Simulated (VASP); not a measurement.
# KSbBr (P1) in VASP: a series of runs

The runs below take KSbBr through single point, with PBE.

Everything below comes from runs of VASP 6.6.1. Logs are shortened: lines on timing, memory, paths and dates and some standing lists are left out, and cuts for length are marked.

### 1 The cell of the first run

The typed cell holds 12 atoms: a = 8.402 Å, b = 5.091 Å, c = 9.141 Å, α = 88.70°, β = 90.57°, γ = 90.26°.

### 2 Single point, PBE

INCAR reads:

```
SYSTEM = KSbBr
  ALGO = Normal
  EDIFF = 1E-6
  ENCUT = 520
  GGA = PE
  ISIF = 2
  ISMEAR = 0
  LASPH = .TRUE.
  LCHARG = .FALSE.
  LREAL = .FALSE.
  LWAVE = .FALSE.
  NBANDS = 54
  NELM = 100
  PREC = Accurate
  SIGMA = 0.1
```

KPOINTS reads:

```
k-points
0
G
  2 3 2
  0 0 0
```

POSCAR reads:

```
KSbBr
1.0
    8.4022920000     -0.0191270000     -0.0417800000
   -0.0114270000      5.0909790000      0.0575470000
   -0.0448270000      0.1033500000      9.1402330000
Sb Br K
4 4 4
Direct
    0.2247615681      0.2366572469      0.3841890709
    0.2872173297      0.7808163308      0.8981525200
    0.7072241746      0.2800486895      0.1104894004
    0.7792591564      0.7787308839      0.6202158984
    0.3638812149      0.2525269691      0.0705511323
    0.1458238085      0.7678083562      0.5593609541
    0.8391012805      0.2318698292      0.4152497249
    0.6569894918      0.7222474675      0.9244078183
    0.4766713544      0.2638489429      0.6840722347
    0.9768471948      0.7827952661      0.1550933282
    0.9726807969      0.2421797272      0.7836725702
    0.5204407245      0.7218760119      0.3219724502
```

Potentials or basis: VASP PAW PBE potentials, release 64 (Sb, Br, K_sv).

Launch:

```
> cat potpaw_PBE.64/Sb/POTCAR potpaw_PBE.64/Br/POTCAR potpaw_PBE.64/K_sv/POTCAR > POTCAR
> mpirun -np 1 vasp_std > vasp.out
```

OUTCAR:

```text
SYSTEM = KSbBr
   EDIFF = 1E-6
   ENCUT = 520
   GGA = PE
   ISIF = 2
   ISMEAR = 0
   LASPH = .TRUE.
   LREAL = .FALSE.
   NELM = 100
   PREC = Accurate

 ion  position               nearest neighbor table
   1  0.225  0.237  0.384-   6 2.92   5 3.11   6 3.25   7 3.26   9 3.45  12 3.54  12 3.68  10 3.76

   2  0.287  0.781  0.898-   5 2.97   8 3.13   5 3.15   9 3.50  10 3.53  11 3.67   9 3.69
   3  0.707  0.280  0.110-   8 2.82   5 2.91   7 2.99  12 3.40  10 3.42  10 3.44  12 3.75  11 3.75

   4  0.779  0.779  0.620-   8 2.98   7 2.98   6 3.14  11 3.24  11 3.48  12 3.49   9 3.61   9 3.68

   5  0.364  0.253  0.071-   3 2.91   2 2.97   1 3.11   2 3.15
   6  0.146  0.768  0.559-   1 2.92   4 3.14   1 3.25
   7  0.839  0.232  0.415-   4 2.98   3 2.99   1 3.26
   8  0.657  0.722  0.924-   3 2.82   4 2.98   2 3.13
   9  0.477  0.264  0.684-   1 3.45   2 3.50   4 3.61   4 3.68   2 3.69
  10  0.977  0.783  0.155-   3 3.42   3 3.44   2 3.53   1 3.76
  11  0.973  0.242  0.784-   4 3.24   4 3.48   2 3.67   3 3.75
  12  0.520  0.722  0.322-   3 3.40   4 3.49   1 3.54   1 3.68   3 3.75

  LATTYP: Found a triclinic cell.
 ALAT       =     9.8046186441
 B/A-ratio  =     1.3649617176
 C/A-ratio  =     2.5800206572
 COS(alpha) =     0.0014029063
 COS(beta)  =     0.6738186149
 COS(gamma) =     0.7303947526

  Lattice vectors:

 A1 = (  -8.3908650000,  -5.0718520000,  -0.0157670000)
 A2 = (  -8.4356920000,  -4.9685020000,   9.1244660000)
 A3 = ( -16.7035030000,  -5.2594250000, -18.2544530000)

Analysis of symmetry for initial positions (statically):
=====================================================================
 Subroutine PRICEL returns:
 Original cell was already a primitive cell.

 Routine SETGRP: Setting up the symmetry group for a
 triclinic supercell.

 Subroutine GETGRP returns: Found  1 space group operations
 (whereof  1 operations were pure point group operations)
 out of a pool of  2 trial point group operations.

The static configuration has the point symmetry C_1 .

Analysis of symmetry for dynamics (positions and initial velocities):
=====================================================================
 Subroutine PRICEL returns:
 Original cell was already a primitive cell.

 Routine SETGRP: Setting up the symmetry group for a
 triclinic supercell.

 Subroutine GETGRP returns: Found  1 space group operations
 (whereof  1 operations were pure point group operations)
 out of a pool of  2 trial point group operations.

The dynamic configuration has the point symmetry C_1 .

 Subroutine INISYM returns: Found  1 space group operations
 (whereof  1 operations are pure point group operations),
 and found     1 'primitive' translations

----------------------------------------------------------------------------------------

                                     Primitive cell

  volume of cell :     390.9202

  direct lattice vectors                    reciprocal lattice vectors
     8.402292000 -0.019127000 -0.041780000     0.119018626  0.000260579  0.000580764
    -0.011427000  5.090979000  0.057547000     0.000436169  0.196451938 -0.002219173
    -0.044827000  0.103350000  9.140233000     0.000541288 -0.001235672  0.109423028

  length of vectors
     8.402417644  5.091317061  9.140927195     0.119020328  0.196464956  0.109431343

  position of ions in fractional coordinates (direct lattice)
     0.224761568  0.236657247  0.384189071
     0.287217330  0.780816331  0.898152520
     0.707224175  0.280048689  0.110489400
     0.779259156  0.778730884  0.620215898
     0.363881215  0.252526969  0.070551132
     0.145823808  0.767808356  0.559360954
     0.839101281  0.231869829  0.415249725
     0.656989492  0.722247467  0.924407818
     0.476671354  0.263848943  0.684072235
     0.976847195  0.782795266  0.155093328
     0.972680797  0.242179727  0.783672570
     0.520440724  0.721876012  0.321972450

  ion indices of the primitive-cell ions
   primitive index   ion index
                 1           1
                 2           2
                 3           3
                 4           4
                 5           5
                 6           6
                 7           7
                 8           8
                 9           9
                10          10
                11          11
                12          12

----------------------------------------------------------------------------------------

 KPOINTS: k-points

Automatic generation of k-mesh.
 Grid dimensions read from file:
 generate k-points for:    2    3    2

 Generating k-lattice:

  Cartesian coordinates                     Fractional coordinates (reciprocal lattice)
     0.059509313  0.000130290  0.000290382     0.500000000  0.000000000  0.000000000
     0.000145390  0.065483979 -0.000739724    -0.000000000  0.333333333  0.000000000
     0.000270644 -0.000617836  0.054711514     0.000000000  0.000000000  0.500000000

  Length of vectors
     0.059510164  0.065488319  0.054715672

  Shift w.r.t. Gamma in fractional coordinates (k-lattice)
     0.000000000  0.000000000  0.000000000

 Subroutine IBZKPT returns following result:
 ===========================================

 Found      8 irreducible k-points:

 Following reciprocal coordinates:
            Coordinates               Weight
  0.000000  0.000000  0.000000      1.000000
  0.500000  0.000000  0.000000      1.000000
 -0.000000  0.333333  0.000000      2.000000
  0.500000  0.333333  0.000000      2.000000
 -0.000000  0.000000  0.500000      1.000000
  0.500000  0.000000  0.500000      1.000000
 -0.000000  0.333333  0.500000      2.000000
  0.500000  0.333333  0.500000      2.000000
   k-points           NKPTS =      8   k-points in BZ     NKDIM =      8   number of bands    NBANDS=     54
   number of dos      NEDOS =    301   number of ions     NIONS =     12
   total plane-waves  NPLWV = 179200
   dimension x,y,z NGX =    64 NGY =   40 NGZ =   70
   dimension x,y,z NGXF=   128 NGYF=   80 NGZF=  140
   ions per type =               4   4   4
   NGX,Y,Z   is equivalent  to a cutoff of  12.66, 13.06, 12.73 a.u.
   NGXF,Y,Z  is equivalent  to a cutoff of  25.33, 26.12, 25.46 a.u.
 SYSTEM =  KSbBr
   PREC   = accura    normal or accurate (medium, high low for compatibility)
   ISTART =      0    job   : 0-new  1-cont  2-samecut
   ICHARG =      2    charge: 1-file 2-atom 10-const
   ISPIN  =      1    spin polarized calculation?
   LNONCOLLINEAR =      F non collinear calculations
   LSORBIT =      F    spin-orbit coupling
   LASPH  =      T    aspherical Exc in radial PAW
   ENCUT  =  520.0 eV  38.22 Ry    6.18 a.u.  15.62  9.47 17.00*2*pi/ulx,y,z
   NELM   =    100;   NELMIN=  2; NELMDL= -5     # of ELM steps
   EDIFF  = 0.1E-05   stopping-criterion for ELM
   LREAL  =      F    real-space projection
   EDIFFG = 0.1E-04   stopping-criterion for IOM
   NSW    =      0    number of steps for IOM
   IBRION =     -1    ionic relax: 0-MD 1-quasi-New 2-CG
   NFREE  =      0    steps in history (QN), initial steepest desc. (CG)
   ISIF   =      2    stress and relaxation
   ISYM   =      2    0-nonsym 1-usesym 2-fastsym
   POTIM  = 0.5000    time-step for ionic-motion
   TEBEG  =    0.0;   TEEND  =   0.0 temperature during run
   PSTRESS=    0.0 pullay stress
   NELECT =      84.0000    total number of electrons
   NUPDOWN=      -1.0000    fix difference up-down
   EMIN   =  10.00;   EMAX   =-10.00  energy-range for DOS
   EFERMI =   0.00;   METHOD = LEGACY
   ISMEAR =     0;   SIGMA  =   0.10  broadening in eV -4-tet -1-fermi 0-gaus
   EFERMI_NEDOS =   21; number of points for ismear=-14 and -15
   IALGO  =     38    algorithm
   IMIX   =      4    mixing-type and parameters
     AMIX     =   0.40;   BMIX     =  1.00
     AMIX_MAG =   1.60;   BMIX_MAG =  1.00
  volume/ion in A,a.u.               =      32.58       219.84
  Fermi-wavevector in a.u.,A,eV,Ry     =   0.980555  1.852980 13.081835  0.961488
  Thomas-Fermi vector in A             =   2.111494
   LORBIT       =      0    0 simple, 1 ext, 2 COOP (PROOUT), +10 PAW based schemes
   GGA     = PE    functional components
   LHFCALC =     F    Hartree Fock is set to
   AEXX    =    0.0000 exact exchange contribution
   IVDW    =     0    specifies the selected vdW correction
   LEPSILON=     F    determine dielectric tensor
   LRPA    =     F    only Hartree local field effects (RPA)
 non-spin polarized calculation
 Gauss-broadening in eV      SIGMA  =   0.10
  energy-cutoff  :      520.00
  volume of cell :      390.92
 maximum number of plane-waves:     10580
 NGX is ok and might be reduce to    64
   NGX = 31   NGY = 19   NGZ = 33

 number of electron      83.9999999 magnetization

 Free energy of the ion-electron system (eV)
  ---------------------------------------------------
  ext. energy  EPLUGINS =         0.00000000
  ---------------------------------------------------
  free energy    TOTEN  =       -28.80640037 eV

  energy without entropy =      -28.75277165  energy(sigma->0) =      -28.77958601

 E-fermi :   3.2811     XC(G=0):  -8.3945

 val. band max:        3.2589491000   @ k =  -0.0000   0.3333   0.0000
 cond. band min:       3.2857864314   @ k =  -0.0000   0.3333   0.5000
 fundamental gap:      0.0268373314
 Fermi energy:         3.2810872157

 k-point     1 :       0.0000    0.0000    0.0000
  band No.  band energies     occupation
      1     -27.4798      2.00000
      2     -27.4488      2.00000
      3     -27.3846      2.00000
      4     -27.3770      2.00000
      5     -13.1654      2.00000
      6     -12.8302      2.00000
[... 46 lines left out ...]
     53       7.5565      0.00000
     54       7.6189      0.00000
[... 397 lines left out ...]
     53       7.5404      0.00000
     54       7.7494      0.00000

------------------------ aborting loop because EDIFF is reached ----------------------------------------

  FORCE on cell =-STRESS in cart. coord.  units (eV):
  Direction    XX          YY          ZZ          XY          YZ          ZX
  --------------------------------------------------------------------------------------
  -------------------------------------------------------------------------------------
  Total       10.6239938      7.5800767      7.3917258      0.1952870      0.9953247      0.2357844
  in kB       43.5421893     31.0667664     30.2948146      0.8003790      4.0793149      0.9663567
  external PRESSURE =      34.9679235 kB  Pullay stress =       0.0000000 kB

 VOLUME and BASIS-vectors are now :
 -----------------------------------------------------------------------------
  energy-cutoff  :      520.00
  volume of cell :      390.92
      direct lattice vectors                 reciprocal lattice vectors
     8.402292000 -0.019127000 -0.041780000     0.119018626  0.000260579  0.000580764
    -0.011427000  5.090979000  0.057547000     0.000436169  0.196451938 -0.002219173
    -0.044827000  0.103350000  9.140233000     0.000541288 -0.001235672  0.109423028

 POSITION                                       TOTAL-FORCE (eV/Angst)
 -----------------------------------------------------------------------------------
      1.86859      1.24022      3.51581        -0.009623     -0.579364     -0.282453
      2.36410      4.06245      8.24226        -0.687809      0.085123     -0.163092
      5.93415      1.42361      0.99647         0.199193      0.524286      0.402024
      6.51086      4.01370      5.68117        -0.358032      0.438720      0.419119
      3.05139      1.28594      0.64418        -0.237300     -0.296676     -0.076100
      1.19141      3.96392      5.15078         0.327173      0.338212     -0.175362
      7.02911      1.20731      3.77377        -0.501330     -0.599302     -0.235416
      5.47053      3.75992      8.46342         0.564316     -0.488709     -0.532867
      3.97145      1.40483      6.24785         0.146399      0.088388      0.087296
      8.19186      3.98254      1.42182         0.361969     -0.023632      0.330344
      8.13485      1.29532      7.13625         0.326437      0.287151      0.230696
      4.35021      3.69838      2.96270        -0.131393      0.225804     -0.004189
 -----------------------------------------------------------------------------------
    total drift:                                0.000078      0.000266     -0.000353

  FREE ENERGIE OF THE ION-ELECTRON SYSTEM (eV)
  ---------------------------------------------------
  free  energy   TOTEN  =       -28.8064003700 eV

  energy  without entropy=      -28.7527716508  energy(sigma->0) =      -28.77958601
```

It took 3.5 min on 1 thread of AMD EPYC 7R13 (Zen 3), shared host; peak memory 0.44 GiB.

Results:

```
Free energy            : -28.8064 eV
Pressure               : 3.5 GPa
Largest force          : 0.917 eV/Å
Band gap on the k mesh : zero (band 42 reaches 3.36 eV, above the bottom of band 43 at 3.15 eV)
```

Forces on the atoms (eV/Å):
```
Sb  -0.010 -0.579 -0.282
Sb  -0.688  0.085 -0.163
Sb   0.199  0.524  0.402
Sb  -0.358  0.439  0.419
Br  -0.237 -0.297 -0.076
Br   0.327  0.338 -0.175
Br  -0.501 -0.599 -0.235
Br   0.564 -0.489 -0.533
K    0.146  0.088  0.087
K    0.362 -0.024  0.330
K    0.326  0.287  0.231
K   -0.131  0.226 -0.004
```

Caveat: the k points lie up to 0.41 Å⁻¹ apart; spin-orbit coupling is left out, which moves the levels of the heavy elements.

(Continued in part 2 of 2.)
